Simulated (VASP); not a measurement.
Write the native input for VASP 6.6.1 that does the following.

- Task: relaxation of cell and atoms
- Functional: r2SCAN
- Potentials or basis: VASP PAW PBE potentials, release 64 (Sn_d, Se)
- Cutoff: 550 eV
- k mesh: 12 × 12 × 1
- Occupations: fermi-dirac, width 0.02 eV
- Spin: no spin polarisation
- Dipole correction: yes
- Further INCAR settings: ALGO = Normal; EDIFF = 1e-07; IBRION = 2; EDIFFG = -0.005; NSW = 80; ISIF = 3

The system is SnSe2, a slab with vacuum.

```xyz
3
Lattice="3.7945 0.0000 0.0000 -1.8972 3.2861 0.0000 0.0000 0.0000 30.5319" Properties=species:S:1:pos:R:3 pbc="T T T"
Sn    0.0000    2.1907    9.0000
Se    1.8972    1.0954   10.7247
Se    1.8972    1.0954    7.2753
```

These files were run (other wordings do the same):

POSCAR

```
SnSe2
1.0
    3.7944583551      0.0000000000      0.0000000000
   -1.8972291775      3.2860973291      0.0000000000
    0.0000000000      0.0000000000     30.5319178408
Sn Se
1 2
Direct
    0.3333333333      0.6666666667      0.2947734907
    0.6666666667      0.3333333333      0.3512628578
    0.6666666667      0.3333333333      0.2382841237
```

INCAR.step1

```
PREC = Accurate
ENCUT = 550
ISMEAR = -1
SIGMA = 0.02
LREAL = False
LASPH = True
NELM = 120
LDIPOL = True
IDIPOL = 3
DIPOL = 0.5 0.5 0.295
GGA = PE
ALGO = Normal
EDIFF = 1E-5
LWAVE = True
LCHARG = False
GGA_COMPAT = False
IBRION = 2
ISIF = 3
EDIFFG = -0.005
NELMIN = 4
NSW = 100
NELMDL = -8
LATTICE_CONSTRAINTS = .TRUE. .TRUE. .FALSE.
```

INCAR.step2

```
PREC = Accurate
ENCUT = 550
EDIFF = 1E-7
ISMEAR = -1
SIGMA = 0.02
LREAL = False
LASPH = True
NELM = 120
ALGO = Normal
ISIF = 3
LWAVE = False
LCHARG = False
LDIPOL = True
IDIPOL = 3
DIPOL = 0.5 0.5 0.295
METAGGA = R2SCAN
LMIXTAU = True
IBRION = 2
NSW = 80
EDIFFG = -0.005
ISTART = 1
GGA_COMPAT = False
NELMIN = 4
LATTICE_CONSTRAINTS = .TRUE. .TRUE. .FALSE.
```

KPOINTS

```
Automatic mesh
0
Gamma
  12 12 1
```

Potentials or basis: VASP PAW PBE potentials, release 64 (Sn_d, Se).

Run with:

```bash
$ cat potpaw_PBE.64/Sn_d/POTCAR potpaw_PBE.64/Se/POTCAR > POTCAR
$ cp INCAR.step1 INCAR
$ mpirun -np 1 vasp_std > vasp.out
$ cp INCAR.step2 INCAR
$ mpirun -np 1 vasp_std > vasp.out
```

Results of the run:

The relaxed cell is a = 3.760 Å, b = 3.760 Å, c = 30.532 Å, α = 90.00°, β = 90.00°, γ = 120.00° and the space group after relaxing (to 0.1 Å) is P-6m2 (No. 187). The energy gained by relaxing is 4.4 meV/atom. The ionic steps are 5 and the band gap on the k mesh is 0.29 eV (least direct gap 0.81 eV).

Caveat: the relaxation moved the vacuum too, so the length across it says nothing of the material; semilocal functionals underestimate gaps, and a narrow one can read as zero; spin-orbit coupling is left out, which moves the levels of the heavy elements.

Wall time 110 min on 1 thread of Intel(R) Xeon(R) Platinum 8259CL CPU @ 2.50GHz (Skylake/Cascade Lake) (shared host), peak memory 0.72 GiB.
